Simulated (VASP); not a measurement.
# LiTmH4 (P1) in VASP: single point with PBE

Aim: the single point of LiTmH4 with PBE.

Program: VASP 6.6.1. These are calculated values, not measurements. Logs are shortened: lines on timing, memory, paths and dates and some standing lists are left out, and cuts for length are marked.

### Step 1. The cell of the first run

The typed cell holds 12 atoms: a = 3.431 Å, b = 5.673 Å, c = 6.079 Å, α = 90.02°, β = 90.00°, γ = 90.04°.

### Step 2. Single point, PBE

The input, INCAR:

```
ALGO = Normal ; EDIFF = 1E-6
ENCUT = 750 ; GGA = PE
GGA_COMPAT = F ; ISIF = 2
ISMEAR = 0 ; LASPH = T
LCHARG = F ; LMAXMIX = 6
LREAL = F ; LWAVE = F
NBANDS = 28 ; NELM = 200
PREC = Accurate ; SIGMA = 0.1
```

The input, KPOINTS:

```
k-points
0
Gamma
  6 4 4
```

The input, POSCAR:

```
LiTmH4
1.0
    3.4303937281      0.0375635822      0.0158339372
   -0.0669840856      5.6698163034      0.1727314900
   -0.0262412570     -0.1872875499      6.0760920443
Li Tm H
2 2 8
Direct
    1.1929190420      1.0047938220      1.0712790832
    0.6924612108      0.9952058676      0.5713034958
    0.1923655996      0.4630567645      0.7229777234
    0.6925120318      0.5369485757      0.2230169992
    0.6925779732      0.6930416198      0.6898906370
    0.1926590192      0.6317109703      0.4158827768
    0.6922311972      0.3376390665      0.5241415631
    0.1922438794      0.3069894377      0.1897921802
    0.6921935371      0.3682975555      0.9158097306
    0.6927814912      0.9138919254      0.2308457031
    0.1923193843      0.0861076816      0.7307366388
    0.1926188743      0.6623167135      0.0242067090
```

Potentials or basis: VASP PAW PBE potentials, release 64 (Li_sv, Tm_3, H), 4f in core.

Launch:

```
$ cat potpaw_PBE.64/Li_sv/POTCAR potpaw_PBE.64/Tm_3/POTCAR potpaw_PBE.64/H/POTCAR > POTCAR
$ mpirun -np 1 vasp_std > vasp.out
```

OUTCAR:

```text
EDIFF = 1E-6
   ENCUT = 750
   GGA = PE
   ISIF = 2
   ISMEAR = 0
   LASPH = T
   LREAL = F
   NELM = 200
   PREC = Accurate

 ion  position               nearest neighbor table
   1  0.193  0.005  0.071-
   2  0.692  0.995  0.571-
   3  0.192  0.463  0.723-   6 2.10  11 2.14   9 2.15   9 2.15  12 2.15   5 2.16   5 2.16   7 2.22
                             7 2.22   4 3.51   4 3.52   4 3.52   4 3.52
   4  0.693  0.537  0.223-   9 2.10  10 2.14   6 2.15   6 2.15   7 2.15   8 2.16   8 2.16  12 2.22
                            12 2.22   3 3.51   3 3.52   3 3.52   3 3.52
   5  0.693  0.693  0.690-   3 2.16   3 2.16
   6  0.193  0.632  0.416-   3 2.10   4 2.15   4 2.15
   7  0.692  0.338  0.524-   4 2.15   3 2.22   3 2.22
   8  0.192  0.307  0.190-   4 2.16   4 2.16
   9  0.692  0.368  0.916-   4 2.10   3 2.15   3 2.15
  10  0.693  0.914  0.231-   4 2.14
  11  0.192  0.086  0.731-   3 2.14
  12  0.193  0.662  0.024-   3 2.15   4 2.22   4 2.22

  LATTYP: Found a triclinic cell.
 ALAT       =     6.6273876077
 B/A-ratio  =     0.5176452820
 C/A-ratio  =     0.9172595302
 COS(alpha) =     0.0000404976
 COS(beta)  =     0.0002839646
 COS(gamma) =     0.5170265249

  Lattice vectors:

 A1 = (   3.3634096425,   5.7073798856,   0.1885654272)
 A2 = (   3.4303937281,   0.0375635822,   0.0158339372)
 A3 = (   0.0262412570,   0.1872875499,  -6.0760920443)

Analysis of symmetry for initial positions (statically):
=====================================================================
 Subroutine PRICEL returns:
 Original cell was already a primitive cell.

 Routine SETGRP: Setting up the symmetry group for a
 triclinic supercell.

 Subroutine GETGRP returns: Found  1 space group operations
 (whereof  1 operations were pure point group operations)
 out of a pool of  2 trial point group operations.

The static configuration has the point symmetry C_1 .

Analysis of symmetry for dynamics (positions and initial velocities):
=====================================================================
 Subroutine PRICEL returns:
 Original cell was already a primitive cell.

 Routine SETGRP: Setting up the symmetry group for a
 triclinic supercell.

 Subroutine GETGRP returns: Found  1 space group operations
 (whereof  1 operations were pure point group operations)
 out of a pool of  2 trial point group operations.

The dynamic configuration has the point symmetry C_1 .

 Subroutine INISYM returns: Found  1 space group operations
 (whereof  1 operations are pure point group operations),
 and found     1 'primitive' translations

----------------------------------------------------------------------------------------

                                     Primitive cell

  volume of cell :     118.3068

  direct lattice vectors                    reciprocal lattice vectors
     3.430393728  0.037563582  0.015833937     0.291468181  0.003401907  0.001363644
    -0.066984086  5.669816303  0.172731490    -0.001954285  0.176184281  0.005422209
    -0.026241257 -0.187287550  6.076092044    -0.000703992 -0.005017442  0.164421772

  length of vectors
     3.430635927  5.672842317  6.079034443     0.291491223  0.176278531  0.164499816

  position of ions in fractional coordinates (direct lattice)
     0.192919042  0.004793822  0.071279083
     0.692461211  0.995205868  0.571303496
     0.192365600  0.463056765  0.722977723
     0.692512032  0.536948576  0.223016999
     0.692577973  0.693041620  0.689890637
     0.192659019  0.631710970  0.415882777
     0.692231197  0.337639067  0.524141563
     0.192243879  0.306989438  0.189792180
     0.692193537  0.368297555  0.915809731
     0.692781491  0.913891925  0.230845703
     0.192319384  0.086107682  0.730736639
     0.192618874  0.662316713  0.024206709

  ion indices of the primitive-cell ions
   primitive index   ion index
                 1           1
                 2           2
                 3           3
                 4           4
                 5           5
                 6           6
                 7           7
                 8           8
                 9           9
                10          10
                11          11
                12          12

----------------------------------------------------------------------------------------

 KPOINTS: k-points

Automatic generation of k-mesh.
 Grid dimensions read from file:
 generate k-points for:    6    4    4

 Generating k-lattice:

  Cartesian coordinates                     Fractional coordinates (reciprocal lattice)
     0.048578030  0.000566984  0.000227274     0.166666667  0.000000000 -0.000000000
    -0.000488571  0.044046070  0.001355552    -0.000000000  0.250000000  0.000000000
    -0.000175998 -0.001254360  0.041105443    -0.000000000  0.000000000  0.250000000

  Length of vectors
     0.048581870  0.044069633  0.041124954

  Shift w.r.t. Gamma in fractional coordinates (k-lattice)
     0.000000000  0.000000000  0.000000000

 Subroutine IBZKPT returns following result:
 ===========================================

 Found     52 irreducible k-points:

 Following reciprocal coordinates:
            Coordinates               Weight
  0.000000  0.000000  0.000000      1.000000
  0.166667 -0.000000  0.000000      2.000000
  0.333333  0.000000  0.000000      2.000000
  0.500000 -0.000000  0.000000      1.000000
  0.000000  0.250000  0.000000      2.000000
  0.166667  0.250000  0.000000      2.000000
[... 16 lines left out ...]
  0.333333  0.250000  0.250000      2.000000
  0.500000  0.250000  0.250000      2.000000
 [... further k-points ...]
   k-points           NKPTS =     52   k-points in BZ     NKDIM =     52   number of bands    NBANDS=     28
   number of dos      NEDOS =    301   number of ions     NIONS =     12
   total plane-waves  NPLWV =  93312
   dimension x,y,z NGX =    32 NGY =   54 NGZ =   54
   dimension x,y,z NGXF=    64 NGYF=  108 NGZF=  108
   ions per type =               2   2   8
   NGX,Y,Z   is equivalent  to a cutoff of  15.51, 15.83, 14.77 a.u.
   NGXF,Y,Z  is equivalent  to a cutoff of  31.01, 31.65, 29.54 a.u.
 SYSTEM =  unknown system
   PREC   = accura    normal or accurate (medium, high low for compatibility)
   ISTART =      0    job   : 0-new  1-cont  2-samecut
   ICHARG =      2    charge: 1-file 2-atom 10-const
   ISPIN  =      1    spin polarized calculation?
   LNONCOLLINEAR =      F non collinear calculations
   LSORBIT =      F    spin-orbit coupling
   LASPH  =      T    aspherical Exc in radial PAW
   ENCUT  =  750.0 eV  55.12 Ry    7.42 a.u.   7.66 12.67 13.57*2*pi/ulx,y,z
   NELM   =    200;   NELMIN=  2; NELMDL= -5     # of ELM steps
   EDIFF  = 0.1E-05   stopping-criterion for ELM
   LREAL  =      F    real-space projection
   EDIFFG = 0.1E-04   stopping-criterion for IOM
   NSW    =      0    number of steps for IOM
   IBRION =     -1    ionic relax: 0-MD 1-quasi-New 2-CG
   NFREE  =      0    steps in history (QN), initial steepest desc. (CG)
   ISIF   =      2    stress and relaxation
   ISYM   =      2    0-nonsym 1-usesym 2-fastsym
   POTIM  = 0.5000    time-step for ionic-motion
   TEBEG  =    0.0;   TEEND  =   0.0 temperature during run
   PSTRESS=    0.0 pullay stress
   NELECT =      32.0000    total number of electrons
   NUPDOWN=      -1.0000    fix difference up-down
   EMIN   =  10.00;   EMAX   =-10.00  energy-range for DOS
   EFERMI =   0.00;   METHOD = LEGACY
   ISMEAR =     0;   SIGMA  =   0.10  broadening in eV -4-tet -1-fermi 0-gaus
   EFERMI_NEDOS =   21; number of points for ismear=-14 and -15
   IALGO  =     38    algorithm
   IMIX   =      4    mixing-type and parameters
     AMIX     =   0.40;   BMIX     =  1.00
     AMIX_MAG =   1.60;   BMIX_MAG =  1.00
  volume/ion in A,a.u.               =       9.86        66.53
  Fermi-wavevector in a.u.,A,eV,Ry     =   1.058737  2.000723 15.251106  1.120925
  Thomas-Fermi vector in A             =   2.194057
   LORBIT       =      0    0 simple, 1 ext, 2 COOP (PROOUT), +10 PAW based schemes
   GGA     = PE    functional components
   LHFCALC =     F    Hartree Fock is set to
   AEXX    =    0.0000 exact exchange contribution
   IVDW    =     0    specifies the selected vdW correction
   LEPSILON=     F    determine dielectric tensor
   LRPA    =     F    only Hartree local field effects (RPA)
 non-spin polarized calculation
 Gauss-broadening in eV      SIGMA  =   0.10
  energy-cutoff  :      750.00
  volume of cell :      118.31
 maximum number of plane-waves:      5560
 NGX is ok and might be reduce to    32

 number of electron      32.0000000 magnetization

 Free energy of the ion-electron system (eV)
  ---------------------------------------------------
  ext. energy  EPLUGINS =         0.00000000
  ---------------------------------------------------
  free energy    TOTEN  =       -45.96501133 eV

  energy without entropy =      -45.96501133  energy(sigma->0) =      -45.96501133

 E-fermi :   0.7563     XC(G=0):  -9.0471

 val. band max:        0.2491168699   @ k =   0.0000   0.0000   0.0000
 cond. band min:       2.3960072176   @ k =   0.3333   0.5000   0.0000
 fundamental gap:      2.1468903477
 Fermi energy:         0.7563118951

 k-point     1 :       0.0000    0.0000    0.0000
  band No.  band energies     occupation
      1     -44.3966      2.00000
      2     -44.3937      2.00000
      3     -23.6420      2.00000
      4     -23.3761      2.00000
      5     -23.3078      2.00000
      6     -23.1520      2.00000
[... 20 lines left out ...]
     27       8.1479      0.00000
     28       8.2950      0.00000
[... 683 lines left out ...]
 k-point    24 :       0.5000    0.2500    0.2500
  band No.  band energies     occupation
      1     -44.3941      2.00000
      2     -44.3928      2.00000
      3     -23.5742      2.00000
      4     -23.5740      2.00000
      5     -23.3049      2.00000
      6     -23.3047      2.00000
[... 20 lines left out ...]
     27       8.5977      0.00000
     28       8.6906      0.00000

 [... further k-points ...]

------------------------ aborting loop because EDIFF is reached ----------------------------------------

  FORCE on cell =-STRESS in cart. coord.  units (eV):
  Direction    XX          YY          ZZ          XY          YZ          ZX
  --------------------------------------------------------------------------------------
  -------------------------------------------------------------------------------------
  Total        0.4898797      0.2995329      0.3183113      0.0148601      0.0043782      0.0034250
  in kB        6.6342250      4.0564423      4.3107504      0.2012441      0.0592918      0.0463834
  external PRESSURE =       5.0004726 kB  Pullay stress =       0.0000000 kB

 VOLUME and BASIS-vectors are now :
 -----------------------------------------------------------------------------
  energy-cutoff  :      750.00
  volume of cell :      118.31
      direct lattice vectors                 reciprocal lattice vectors
     3.430393728  0.037563582  0.015833937     0.291468181  0.003401907  0.001363644
    -0.066984086  5.669816303  0.172731490    -0.001954285  0.176184281  0.005422209
    -0.026241257 -0.187287550  6.076092044    -0.000703992 -0.005017442  0.164421772

 POSITION                                       TOTAL-FORCE (eV/Angst)
 -----------------------------------------------------------------------------------
      0.65960      0.02108      0.43698        -0.001025      0.007202     -0.001352
      2.29376      5.56165      3.65416        -0.000832     -0.007772     -0.001975
      0.60990      2.49727      4.47591         0.001050     -0.020784      0.020214
      2.33377      3.02864      1.45878        -0.001144      0.019099      0.019475
      2.31129      3.82623      4.32252        -0.000240      0.023084     -0.011492
      0.60767      3.51103      2.63911        -0.000790      0.014749     -0.004908
      2.33825      1.84219      3.25401         0.000867     -0.016915     -0.001173
      0.63393      1.71225      1.20927         0.001403     -0.022347     -0.012605
      2.32579      1.94266      5.63912         0.001416     -0.014186     -0.005677
      2.30924      5.16439      1.57147        -0.000392      0.015821      0.000000
      0.63479      0.35858      4.45794        -0.000143     -0.015613     -0.000737
      0.61576      3.75792      0.26454        -0.000169      0.017663      0.000230
 -----------------------------------------------------------------------------------
    total drift:                               -0.000299      0.000023     -0.000606

  FREE ENERGIE OF THE ION-ELECTRON SYSTEM (eV)
  ---------------------------------------------------
  free  energy   TOTEN  =       -45.9650113280 eV

  energy  without entropy=      -45.9650113280  energy(sigma->0) =      -45.96501133
```

Run time: 2.2 min. Hardware: 1 thread of Intel Xeon 6975P-C (Granite Rapids), shared host; peak memory 0.47 GiB.

Results:

```
Free energy            : -45.9650 eV
Pressure               : 0.5 GPa
Largest force          : 0.029 eV/Å
Band gap on the k mesh : 2.15 eV (least direct gap 2.91 eV)
```

Forces on the atoms (eV/Å):
```
Li  -0.001  0.007 -0.001
Li  -0.001 -0.008 -0.002
Tm   0.001 -0.021  0.020
Tm  -0.001  0.019  0.019
H    0.000  0.023 -0.011
H   -0.001  0.015 -0.005
H    0.001 -0.017 -0.001
H    0.001 -0.022 -0.013
H    0.001 -0.014 -0.006
H    0.000  0.016  0.000
H    0.000 -0.016 -0.001
H    0.000  0.018  0.000
```

Levels at points of the mesh, in eV from the valence-band top:
```csv
k point,band 13,band 14,band 15,band 16,band 17,band 18,band 19,band 20
"(0.00, 0.00, 0.00)",-2.31,-2.09,-1.65,0.00,3.26,3.81,4.36,5.18
"(0.50, 0.00, 0.00)",-2.25,-2.25,-1.70,-1.70,3.46,3.46,3.96,3.96
"(0.00, 0.50, 0.00)",-2.16,-2.06,-0.59,-0.15,2.93,3.84,4.79,4.82
"(0.50, 0.50, 0.00)",-2.56,-2.56,-1.46,-1.46,2.96,2.97,3.99,3.99
"(0.00, 0.00, 0.50)",-1.91,-1.91,-0.99,-0.99,3.95,3.95,5.03,5.03
"(0.50, 0.00, 0.50)",-2.35,-2.34,-1.79,-1.79,4.08,4.08,4.21,4.21
"(0.00, 0.50, 0.50)",-1.34,-1.34,-0.64,-0.64,3.29,3.29,4.96,4.96
"(0.50, 0.50, 0.50)",-2.35,-2.35,-1.83,-1.83,3.36,3.36,4.41,4.41
```

Caveat: spin-orbit coupling is left out, which moves the levels of the heavy elements; the 4f electrons are frozen in the core, so they carry no moment and show no levels. Spin polarisation is off, so any magnetic state and its effect on volume and gap are missing.
